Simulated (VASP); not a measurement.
# WSe2 in VASP: single point with PBE

Aim: the single point of WSe2 with PBE.

Everything below comes from runs of VASP 6.6.1. Logs are shortened: lines on timing, memory, paths and dates and some standing lists are left out, and cuts for length are marked.

### Step 1. The cell of the first run

The typed cell holds 6 atoms: a = 3.250 Å, b = 3.250 Å, c = 12.826 Å, α = 90.00°, β = 90.00°, γ = 120.00°.

### Step 2. Single point, PBE

Input file INCAR:

```
SYSTEM = WSe2
PREC = Accurate ; ENCUT = 500
EDIFF = 1E-6 ; ISMEAR = -1
SIGMA = 0.01 ; LREAL = .False.
LASPH = .True. ; NELM = 120
ALGO = Normal ; ISIF = 2
LWAVE = .False. ; LCHARG = .True.
GGA = PE ; LELF = .True.
LVHAR = .True. ; NBANDS = 35
GGA_COMPAT = .False.
```

Input file KPOINTS:

```
Automatic mesh
0
Gamma
  3 3 1
  0.25 0.25 0.25
```

Input file POSCAR:

```
WSe2
1.0
    3.2499273799      0.0000000267      0.0000000000
   -1.6249637166      2.8145196601      0.0000000000
    0.0000000000      0.0000000000     12.8261208300
W Se
2 4
Direct
    0.6659679265      0.3340320735      0.7500000000
    0.3340320735      0.6659679265      0.2500000000
    0.3338371764      0.6659531388      0.8825710130
    0.6659531388      0.3338371764      0.3825710130
    0.3340468612      0.6661628236      0.6174289870
    0.6661628236      0.3340468612      0.1174289870
```

Potentials or basis: VASP PAW PBE potentials, release 64 (W_sv, Se).

The run is started by

```sh
> cat potpaw_PBE.64/W_sv/POTCAR potpaw_PBE.64/Se/POTCAR > POTCAR
> mpirun -np 1 vasp_std > vasp.out
```

OUTCAR:

```text
SYSTEM = WSe2
   PREC = Accurate
   ENCUT = 500
   EDIFF = 1E-6
   ISMEAR = -1
   LREAL = .False.
   LASPH = .True.
   NELM = 120
   ISIF = 2
   GGA = PE

 ion  position               nearest neighbor table
   1  0.666  0.334  0.750-   3 2.53   5 2.53   3 2.53   5 2.53   5 2.54   3 2.54
   2  0.334  0.666  0.250-   6 2.53   4 2.53   6 2.53   4 2.53   4 2.54   6 2.54
   3  0.334  0.666  0.883-   1 2.53   1 2.53   1 2.54
   4  0.666  0.334  0.383-   2 2.53   2 2.53   2 2.54
   5  0.334  0.666  0.617-   1 2.53   1 2.53   1 2.54
   6  0.666  0.334  0.117-   2 2.53   2 2.53   2 2.54

  LATTYP: Found a hexagonal cell.
 ALAT       =     3.2499273799
 C/A-ratio  =     3.9465869020

  Lattice vectors:

 A1 = (   3.2499273799,   0.0000000267,   0.0000000000)
 A2 = (  -1.6249637166,   2.8145196601,   0.0000000000)
 A3 = (   0.0000000000,   0.0000000000,  12.8261208300)

Analysis of symmetry for initial positions (statically):
=====================================================================
 Subroutine PRICEL returns:
 Original cell was already a primitive cell.

 Routine SETGRP: Setting up the symmetry group for a
 hexagonal supercell.

 Subroutine GETGRP returns: Found  4 space group operations
 (whereof  2 operations were pure point group operations)
 out of a pool of 24 trial point group operations.

The static configuration has the point symmetry S_2 .
 The point group associated with its full space group is C_2h.

Analysis of symmetry for dynamics (positions and initial velocities):
=====================================================================
 Subroutine PRICEL returns:
 Original cell was already a primitive cell.

 Routine SETGRP: Setting up the symmetry group for a
 hexagonal supercell.

 Subroutine GETGRP returns: Found  4 space group operations
 (whereof  2 operations were pure point group operations)
 out of a pool of 24 trial point group operations.

The dynamic configuration has the point symmetry S_2 .
 The point group associated with its full space group is C_2h.

 Subroutine INISYM returns: Found  4 space group operations
 (whereof  2 operations are pure point group operations),
 and found     1 'primitive' translations

----------------------------------------------------------------------------------------

                                     Primitive cell

  volume of cell :     117.3203

  direct lattice vectors                    reciprocal lattice vectors
     3.249927380  0.000000027  0.000000000     0.307699182  0.177650209  0.000000000
    -1.624963717  2.814519660  0.000000000    -0.000000003  0.355300412  0.000000000
     0.000000000  0.000000000 12.826120830     0.000000000  0.000000000  0.077965896

  length of vectors
     3.249927380  3.249927383 12.826120830     0.355300413  0.355300412  0.077965896

  position of ions in fractional coordinates (direct lattice)
     0.665967927  0.334032073  0.750000000
     0.334032073  0.665967927  0.250000000
     0.333837176  0.665953139  0.882571013
     0.665953139  0.333837176  0.382571013
     0.334046861  0.666162824  0.617428987
     0.666162824  0.334046861  0.117428987

  ion indices of the primitive-cell ions
   primitive index   ion index
                 1           1
                 2           2
                 3           3
                 4           4
                 5           5
                 6           6

----------------------------------------------------------------------------------------

 KPOINTS: Automatic mesh

Automatic generation of k-mesh.
 Grid dimensions read from file:
 generate k-points for:    3    3    1

 Generating k-lattice:

  Cartesian coordinates                     Fractional coordinates (reciprocal lattice)
     0.102566394  0.059216736  0.000000000     0.333333333  0.000000000  0.000000000
    -0.000000001  0.118433471  0.000000000    -0.000000000  0.333333333  0.000000000
     0.000000000  0.000000000  0.077965896     0.000000000  0.000000000  1.000000000

  Length of vectors
     0.118433471  0.118433471  0.077965896

  Shift w.r.t. Gamma in fractional coordinates (k-lattice)
     0.250000000  0.250000000  0.250000000

 Subroutine IBZKPT returns following result:
 ===========================================

 Found     30 irreducible k-points:

 Following reciprocal coordinates:
            Coordinates               Weight
  0.083333  0.083333  0.250000      2.000000
 -0.083333  0.166667  0.250000      4.000000
 -0.166667  0.083333  0.250000      4.000000
 -0.083333 -0.083333  0.250000      2.000000
  0.416667  0.083333  0.250000      4.000000
 -0.083333  0.500000  0.250000      4.000000
[... 16 lines left out ...]
 -0.166667 -0.250000  0.250000      4.000000
  0.250000 -0.416667  0.250000      4.000000
 [... further k-points ...]
   k-points           NKPTS =     30   k-points in BZ     NKDIM =     30   number of bands    NBANDS=     35
   number of dos      NEDOS =    301   number of ions     NIONS =      6
   total plane-waves  NPLWV =  55296
   dimension x,y,z NGX =    24 NGY =   24 NGZ =   96
   dimension x,y,z NGXF=    48 NGYF=   48 NGZF=  192
   ions per type =               2   4
   NGX,Y,Z   is equivalent  to a cutoff of  12.28, 12.28, 12.44 a.u.
   NGXF,Y,Z  is equivalent  to a cutoff of  24.55, 24.55, 24.89 a.u.
 SYSTEM =  WSe2
   PREC   = accura    normal or accurate (medium, high low for compatibility)
   ISTART =      0    job   : 0-new  1-cont  2-samecut
   ICHARG =      2    charge: 1-file 2-atom 10-const
   ISPIN  =      1    spin polarized calculation?
   LNONCOLLINEAR =      F non collinear calculations
   LSORBIT =      F    spin-orbit coupling
   LASPH  =      T    aspherical Exc in radial PAW
   ENCUT  =  500.0 eV  36.75 Ry    6.06 a.u.   5.93  5.93 23.38*2*pi/ulx,y,z
   NELM   =    120;   NELMIN=  2; NELMDL= -5     # of ELM steps
   EDIFF  = 0.1E-05   stopping-criterion for ELM
   LREAL  =      F    real-space projection
   EDIFFG = 0.1E-04   stopping-criterion for IOM
   NSW    =      0    number of steps for IOM
   IBRION =     -1    ionic relax: 0-MD 1-quasi-New 2-CG
   NFREE  =      0    steps in history (QN), initial steepest desc. (CG)
   ISIF   =      2    stress and relaxation
   ISYM   =      2    0-nonsym 1-usesym 2-fastsym
   POTIM  = 0.5000    time-step for ionic-motion
   TEBEG  =    0.0;   TEEND  =   0.0 temperature during run
   PSTRESS=    0.0 pullay stress
   NELECT =      52.0000    total number of electrons
   NUPDOWN=      -1.0000    fix difference up-down
   EMIN   =  10.00;   EMAX   =-10.00  energy-range for DOS
   EFERMI =   0.00;   METHOD = LEGACY
   ISMEAR =    -1;   SIGMA  =   0.01  broadening in eV -4-tet -1-fermi 0-gaus
   EFERMI_NEDOS =   21; number of points for ismear=-14 and -15
   IALGO  =     38    algorithm
   IMIX   =      4    mixing-type and parameters
     AMIX     =   0.40;   BMIX     =  1.00
     AMIX_MAG =   1.60;   BMIX_MAG =  1.00
  volume/ion in A,a.u.               =      19.55       131.95
  Fermi-wavevector in a.u.,A,eV,Ry     =   1.248202  2.358760 21.197987  1.558008
  Thomas-Fermi vector in A             =   2.382299
   LORBIT       =      0    0 simple, 1 ext, 2 COOP (PROOUT), +10 PAW based schemes
   GGA     = PE    functional components
   LHFCALC =     F    Hartree Fock is set to
   AEXX    =    0.0000 exact exchange contribution
   IVDW    =     0    specifies the selected vdW correction
   LEPSILON=     F    determine dielectric tensor
   LRPA    =     F    only Hartree local field effects (RPA)
 non-spin polarized calculation
  energy-cutoff  :      500.00
  volume of cell :      117.32
 maximum number of plane-waves:      2991
   NGX = 11   NGY = 11   NGZ = 47

 number of electron      51.9999999 magnetization

 Free energy of the ion-electron system (eV)
  ---------------------------------------------------
  ext. energy  EPLUGINS =         0.00000000
  ---------------------------------------------------
  free energy    TOTEN  =       -43.05355618 eV

  energy without entropy =      -43.05355618  energy(sigma->0) =      -43.05355618

 E-fermi :   6.4853     XC(G=0): -10.9830

 val. band max:        6.0951703537   @ k =  -0.0833  -0.0833   0.2500
 cond. band min:       7.7532376095   @ k =   0.1667   0.2500   0.2500
 fundamental gap:      1.6580672558
 Fermi energy:         6.4852816670

 k-point     1 :       0.0833    0.0833    0.2500
  band No.  band energies     occupation
      1     -67.6726      2.00000
      2     -67.6726      2.00000
      3     -31.9165      2.00000
      4     -31.9165      2.00000
      5     -31.8286      2.00000
      6     -31.8286      2.00000
[... 27 lines left out ...]
     34      10.0288      0.00000
     35      12.8595      0.00000

 k-point     2 :      -0.0833    0.1667    0.2500
  band No.  band energies     occupation
      1     -67.6726      2.00000
      2     -67.6726      2.00000
      3     -31.9164      2.00000
      4     -31.9164      2.00000
      5     -31.8300      2.00000
      6     -31.8300      2.00000
[... 27 lines left out ...]
     34       9.9949      0.00000
     35      12.8549      0.00000

 k-point     3 :      -0.1667    0.0833    0.2500
  band No.  band energies     occupation
      1     -67.6726      2.00000
      2     -67.6726      2.00000
      3     -31.9164      2.00000
      4     -31.9164      2.00000
      5     -31.8300      2.00000
      6     -31.8300      2.00000
[... 27 lines left out ...]
     34       9.9948      0.00000
     35      12.8552      0.00000

 k-point     4 :      -0.0833   -0.0833    0.2500
  band No.  band energies     occupation
      1     -67.6726      2.00000
      2     -67.6726      2.00000
      3     -31.9165      2.00000
      4     -31.9165      2.00000
      5     -31.8286      2.00000
      6     -31.8286      2.00000
[... 27 lines left out ...]
     34      10.0286      0.00000
     35      12.8592      0.00000

 k-point     5 :       0.4167    0.0833    0.2500
  band No.  band energies     occupation
      1     -67.6627      2.00000
      2     -67.6627      2.00000
      3     -32.0298      2.00000
      4     -32.0298      2.00000
      5     -31.8756      2.00000
      6     -31.8756      2.00000
[... 638 lines left out ...]
 k-point    22 :      -0.4167    0.1667    0.2500
  band No.  band energies     occupation
      1     -67.6646      2.00000
      2     -67.6646      2.00000
      3     -31.9761      2.00000
      4     -31.9761      2.00000
      5     -31.8836      2.00000
      6     -31.8836      2.00000
[... 27 lines left out ...]
     34      11.2740      0.00000
     35      12.5414      0.00000

 k-point    23 :      -0.1667   -0.2500    0.2500
  band No.  band energies     occupation
      1     -67.6646      2.00000
      2     -67.6646      2.00000
      3     -31.9748      2.00000
      4     -31.9748      2.00000
      5     -31.8837      2.00000
      6     -31.8837      2.00000
[... 27 lines left out ...]
     34      11.2320      0.00000
     35      12.5526      0.00000

 k-point    24 :       0.2500   -0.4167    0.2500
  band No.  band energies     occupation
      1     -67.6646      2.00000
      2     -67.6646      2.00000
      3     -31.9767      2.00000
      4     -31.9767      2.00000
      5     -31.8835      2.00000
      6     -31.8835      2.00000
[... 27 lines left out ...]
     34      11.2732      0.00000
     35      12.5407      0.00000

 [... further k-points ...]

------------------------ aborting loop because EDIFF is reached ----------------------------------------

  FORCE on cell =-STRESS in cart. coord.  units (eV):
  Direction    XX          YY          ZZ          XY          YZ          ZX
  --------------------------------------------------------------------------------------
  -------------------------------------------------------------------------------------
  Total        4.3078769      4.1967184      3.2467524     -0.0962660      0.0157425      0.0090889
  in kB       58.8302360     57.3122082     44.3390600     -1.3146507      0.2149863      0.1241223
  external PRESSURE =      53.4938347 kB  Pullay stress =       0.0000000 kB

 VOLUME and BASIS-vectors are now :
 -----------------------------------------------------------------------------
  energy-cutoff  :      500.00
  volume of cell :      117.32
      direct lattice vectors                 reciprocal lattice vectors
     3.249927380  0.000000027  0.000000000     0.307699182  0.177650209  0.000000000
    -1.624963717  2.814519660  0.000000000    -0.000000003  0.355300412  0.000000000
     0.000000000  0.000000000 12.826120830     0.000000000  0.000000000  0.077965896

 POSITION                                       TOTAL-FORCE (eV/Angst)
 -----------------------------------------------------------------------------------
      1.62156      0.94014      9.61959         0.113864     -0.065739      0.000000
      0.00341      1.87438      3.20653        -0.113864      0.065739      0.000000
      0.00280      1.87434     11.31996        -0.055551      0.035419      0.075401
      1.62183      0.93959      4.90690         0.058449     -0.030399      0.075401
      0.00314      1.87493      7.91922        -0.058449      0.030399     -0.075401
      1.62217      0.94018      1.50616         0.055551     -0.035419     -0.075401
 -----------------------------------------------------------------------------------
    total drift:                                0.000000     -0.000000      0.000000

  FREE ENERGIE OF THE ION-ELECTRON SYSTEM (eV)
  ---------------------------------------------------
  free  energy   TOTEN  =       -43.0535561821 eV

  energy  without entropy=      -43.0535561821  energy(sigma->0) =      -43.05355618
```

It took 74 s on 1 thread of Intel Xeon 8481C, shared host; peak memory 0.28 GiB.

Results:

```
Free energy            : -43.0536 eV
Pressure               : 5.3 GPa
Largest force          : 0.131 eV/Å
Band gap on the k mesh : 1.66 eV (least direct gap 2.05 eV)
```

Forces on the atoms (eV/Å):
```
W    0.114 -0.066  0.000
W   -0.114  0.066  0.000
Se  -0.056  0.035  0.075
Se   0.058 -0.030  0.075
Se  -0.058  0.030 -0.075
Se   0.056 -0.035 -0.075
```

Caveat: the cell stands under pressure; spin-orbit coupling is left out, which moves the levels of the heavy elements; a shifted mesh leaves out Γ, where band edges can lie. A k mesh can miss the band edges.
